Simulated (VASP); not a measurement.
# HfB2 (P-1) in VASP: single point with pbesol exchange, pbe correlation

Aim: the single point of HfB2 with pbesol exchange, pbe correlation.

Everything below comes from runs of VASP 6.6.1. Logs are shortened: lines on timing, memory, paths and dates and some standing lists are left out, and cuts for length are marked.

## Step 1: The cell of the first run

The typed cell holds 3 atoms: a = 3.124 Å, b = 3.137 Å, c = 3.518 Å, α = 92.77°, β = 89.38°, γ = 120.35°.

## Step 2: Single point, pbesol exchange, pbe correlation, non-collinear spin, zero start, spin-orbit coupling

INCAR reads:

```
SYSTEM = HfB2
PREC = Accurate
ENCUT = 500
EDIFF = 1E-6
ISMEAR = -1
SIGMA = 0.01
LREAL = .FALSE.
LASPH = .TRUE.
NELM = 200
ALGO = Normal
ISIF = 2
LWAVE = .FALSE.
LCHARG = .FALSE.
MAGMOM = 0 0 0 0 0 0 0 0 0
LORBIT = 11
LSORBIT = .TRUE.
GGA_COMPAT = .FALSE.
LORBMOM = .TRUE.
LMAXMIX = 4
GGA = LIBXC
LIBXC1 = GGA_X_PBE_SOL
LIBXC2 = GGA_C_PBE
NBANDS = 29
```

KPOINTS reads:

```
regular mesh
0
G
  8 8 6
  0 0 0
```

POSCAR reads:

```
HfB2
1.0
    3.1236280000     -0.0133170000      0.0169150000
   -1.5733460000      2.7133590000     -0.0762090000
    0.0187470000     -0.0867040000      3.5168810000
Hf B
1 2
Direct
    0.0000000000      0.0000000000      0.0000000000
    0.6664920549      0.3331597941      0.4999261057
    0.3335079451      0.6668402059      0.5000738943
```

Potentials or basis: VASP PAW PBE potentials, release 64 (Hf_pv, B).

On the command line:

```console
$ cat potpaw_PBE.64/Hf_pv/POTCAR potpaw_PBE.64/B/POTCAR > POTCAR
$ mpirun -np 1 vasp_ncl > vasp.out
```

OUTCAR:

```text
SYSTEM = HfB2
   PREC = Accurate
   ENCUT = 500
   EDIFF = 1E-6
   ISMEAR = -1
   LREAL = .FALSE.
   LASPH = .TRUE.
   NELM = 200
   ISIF = 2
   LORBIT = 11
   LSORBIT = .TRUE.
   GGA = LIBXC

 ion  position               nearest neighbor table
   1  0.000  0.000  0.000-   3 2.46   2 2.46   3 2.48   2 2.48   2 2.49   3 2.49   3 2.53   2 2.53
                             2 2.57   3 2.57   2 2.58   3 2.58
   2  0.666  0.333  0.500-   3 1.80   3 1.80   3 1.81   1 2.46   1 2.48   1 2.49   1 2.53   1 2.57
                             1 2.58
   3  0.334  0.667  0.500-   2 1.80   2 1.80   2 1.81   1 2.46   1 2.48   1 2.49   1 2.53   1 2.57
                             1 2.58

  LATTYP: Found a triclinic cell.
 ALAT       =     3.1374420330
 B/A-ratio  =     2.0109737251
 C/A-ratio  =     0.9956206848
 COS(alpha) =     0.0013813549
 COS(beta)  =     0.5052807076
 COS(gamma) =     0.7174673584

  Lattice vectors:

 A1 = (   1.5733460000,  -2.7133590000,   0.0762090000)
 A2 = (   0.0043170000,  -5.3266970000,  -3.3813780000)
 A3 = (   3.1236280000,  -0.0133170000,   0.0169150000)

Analysis of symmetry for initial positions (statically):
=====================================================================
 Subroutine PRICEL returns:
 Original cell was already a primitive cell.

 Routine SETGRP: Setting up the symmetry group for a
 triclinic supercell.

 Subroutine GETGRP returns: Found  2 space group operations
 (whereof  2 operations were pure point group operations)
 out of a pool of  2 trial point group operations.

The static configuration has the point symmetry S_2 .

Analysis of symmetry for dynamics (positions and initial velocities):
=====================================================================
 Subroutine PRICEL returns:
 Original cell was already a primitive cell.

 Routine SETGRP: Setting up the symmetry group for a
 triclinic supercell.

 Subroutine GETGRP returns: Found  2 space group operations
 (whereof  2 operations were pure point group operations)
 out of a pool of  2 trial point group operations.

The dynamic configuration has the point symmetry S_2 .

Analysis of structural, dynamic, and magnetic symmetry:
=====================================================================
 Subroutine PRICEL returns:
 Original cell was already a primitive cell.

 Routine SETGRP: Setting up the symmetry group for a
 triclinic supercell.

 Subroutine GETGRP returns: Found  2 space group operations
 (whereof  2 operations were pure point group operations)
 out of a pool of  2 trial point group operations.

The overall configuration has the point symmetry S_2 .
[... 930 lines left out ...]
      1.56707      0.85176      1.74406        -0.010299     -0.015484      0.000134
      0.00196      1.76158      1.71352         0.010299      0.015484     -0.000134
 -----------------------------------------------------------------------------------
    total drift:                               -0.000000      0.000000      0.000000

  FREE ENERGIE OF THE ION-ELECTRON SYSTEM (eV)
  ---------------------------------------------------
  free  energy   TOTEN  =       -28.9676570603 eV

  energy  without entropy=      -28.9675054288  energy(sigma->0) =      -28.96758124

 orbital moment (x)

 # of ion     p       d       tot
 ----------------------------------------
  1        -0.000   0.000  -0.000
  2         0.000   0.000   0.000
  3         0.000   0.000   0.000
 ----------------------------------------
           -0.000   0.000  -0.000

 orbital moment (y)

 # of ion     p       d       tot
 ----------------------------------------
  1        -0.000  -0.000  -0.000
  2        -0.000   0.000  -0.000
  3        -0.000   0.000  -0.000
 ----------------------------------------
           -0.000  -0.000  -0.000

 orbital moment (z)

 # of ion     p       d       tot
 ----------------------------------------
  1        -0.000   0.000  -0.000
  2         0.000   0.000   0.000
  3         0.000   0.000   0.000
 ----------------------------------------
           -0.000   0.000   0.000

 Spin-Orbit-Coupling matrix elements

 Ion:    1  E_soc:     -1.3206757
 l=   1
     0.0000000    -0.2118400    -0.2125272
    -0.2118400     0.0000000    -0.2117928
    -0.2125272    -0.2117928     0.0000000
 l=   2
     0.0000000    -0.0015932     0.0000000    -0.0016069    -0.0079885
    -0.0015932     0.0000000    -0.0042504    -0.0012958    -0.0016166
     0.0000000    -0.0042504     0.0000000    -0.0042197     0.0000000
    -0.0016069    -0.0012958    -0.0042197     0.0000000    -0.0016068
    -0.0079885    -0.0016166     0.0000000    -0.0016068     0.0000000
 l=   3
     0.0000000     0.0000000     0.0000000     0.0000000     0.0000000     0.0000000     0.0000000
     0.0000000     0.0000000     0.0000000     0.0000000     0.0000000     0.0000000     0.0000000
     0.0000000     0.0000000     0.0000000     0.0000000     0.0000000     0.0000000     0.0000000
     0.0000000     0.0000000     0.0000000     0.0000000     0.0000000     0.0000000     0.0000000
[... 29 lines left out ...]
 l=   2
     0.0000000     0.0000000     0.0000000     0.0000000     0.0000000
     0.0000000     0.0000000     0.0000000     0.0000000     0.0000000
     0.0000000     0.0000000     0.0000000     0.0000000     0.0000000
     0.0000000     0.0000000     0.0000000     0.0000000     0.0000000
     0.0000000     0.0000000     0.0000000     0.0000000     0.0000000
 l=   3
     0.0000000     0.0000000     0.0000000     0.0000000     0.0000000     0.0000000     0.0000000
     0.0000000     0.0000000     0.0000000     0.0000000     0.0000000     0.0000000     0.0000000
     0.0000000     0.0000000     0.0000000     0.0000000     0.0000000     0.0000000     0.0000000
     0.0000000     0.0000000     0.0000000     0.0000000     0.0000000     0.0000000     0.0000000
     0.0000000     0.0000000     0.0000000     0.0000000     0.0000000     0.0000000     0.0000000
     0.0000000     0.0000000     0.0000000     0.0000000     0.0000000     0.0000000     0.0000000
     0.0000000     0.0000000     0.0000000     0.0000000     0.0000000     0.0000000     0.0000000

 total charge

# of ion       s       p       d       tot
------------------------------------------
    1        0.304   6.638   1.853   8.795
    2        0.662   1.269   0.000   1.930
    3        0.662   1.269   0.000   1.930
--------------------------------------------------
tot          1.627   9.176   1.853  12.656

 magnetization (x)

# of ion       s       p       d       tot
------------------------------------------
    1       -0.000   0.000  -0.000  -0.000
    2       -0.000  -0.000   0.000  -0.000
    3       -0.000  -0.000   0.000  -0.000
--------------------------------------------------
tot         -0.000  -0.000  -0.000  -0.000

 magnetization (y)

# of ion       s       p       d       tot
------------------------------------------
    1       -0.000   0.000   0.000   0.000
    2       -0.000  -0.000   0.000  -0.000
    3       -0.000  -0.000   0.000  -0.000
--------------------------------------------------
tot         -0.000  -0.000   0.000  -0.000

 magnetization (z)

# of ion       s       p       d       tot
------------------------------------------
    1       -0.000  -0.000  -0.000  -0.000
    2       -0.000  -0.000   0.000  -0.000
    3       -0.000  -0.000   0.000  -0.000
--------------------------------------------------
tot         -0.000  -0.000  -0.000  -0.000
```

OSZICAR:

```text
N       E                     dE             d eps       ncg     rms          rms(c)
DAV:   1     0.433542815751E+02    0.43354E+02   -0.76475E+03 11368   0.103E+03
DAV:   2    -0.284625928011E+02   -0.71817E+02   -0.67525E+02 13245   0.263E+02
DAV:   3    -0.311946986986E+02   -0.27321E+01   -0.26991E+01 15287   0.385E+01
DAV:   4    -0.312130279442E+02   -0.18329E-01   -0.18305E-01 14419   0.335E+00
DAV:   5    -0.312131522627E+02   -0.12432E-03   -0.12430E-03 14446   0.262E-01    0.596E+01
DAV:   6    -0.290773111813E+02    0.21358E+01   -0.28325E+00 13704   0.121E+01    0.413E+01
DAV:   7    -0.289986352288E+02    0.78676E-01   -0.89813E-01 14509   0.672E+00    0.207E+01
DAV:   8    -0.289877549332E+02    0.10880E-01   -0.37337E-02 13937   0.135E+00    0.466E+00
DAV:   9    -0.289681851365E+02    0.19570E-01   -0.56446E-02 13597   0.181E+00    0.800E-01
DAV:  10    -0.289677173200E+02    0.46782E-03   -0.68180E-03 13301   0.615E-01    0.332E-01
DAV:  11    -0.289676668191E+02    0.50501E-04   -0.13260E-04 14216   0.969E-02    0.182E-01
DAV:  12    -0.289676581271E+02    0.86920E-05   -0.49736E-05 13794   0.516E-02    0.278E-02
DAV:  13    -0.289676571183E+02    0.10088E-05   -0.40825E-06 13616   0.159E-02    0.120E-02
DAV:  14    -0.289676570603E+02    0.58027E-07   -0.33604E-07  7654   0.440E-03
   1 F= -.28967657E+02 E0= -.28967581E+02  d E =-.151631E-03  mag=    -0.0000    -0.0000    -0.0000
```

Wall time 3.5 min (1 thread of Intel Xeon Platinum 8488C (Sapphire Rapids), shared host); peak memory 0.37 GiB.

Results:

| Property | Result |
| --- | --- |
| Free energy | -28.9677 eV |
| Pressure | -4.3 GPa |
| Largest force | 0.019 eV/Å |
| Net moment | 0.00 μB per cell |
| Valence electrons inside the program's atomic spheres | Hf 8.79; B 1.93 |

Forces in eV/Å, atoms in the order of the input:
```
Hf   0.000  0.000  0.000
B   -0.010 -0.015  0.000
B    0.010  0.015  0.000
```

Moments on the atoms (μB; x, y, z):
```
Hf  0.00 0.00 0.00
B   0.00 0.00 0.00
B   0.00 0.00 0.00
```

Caveat: the stress differs along the axes, from -10 to -1 GPa; the PAW data sets were made with another functional, which shifts forces and pressure a little.
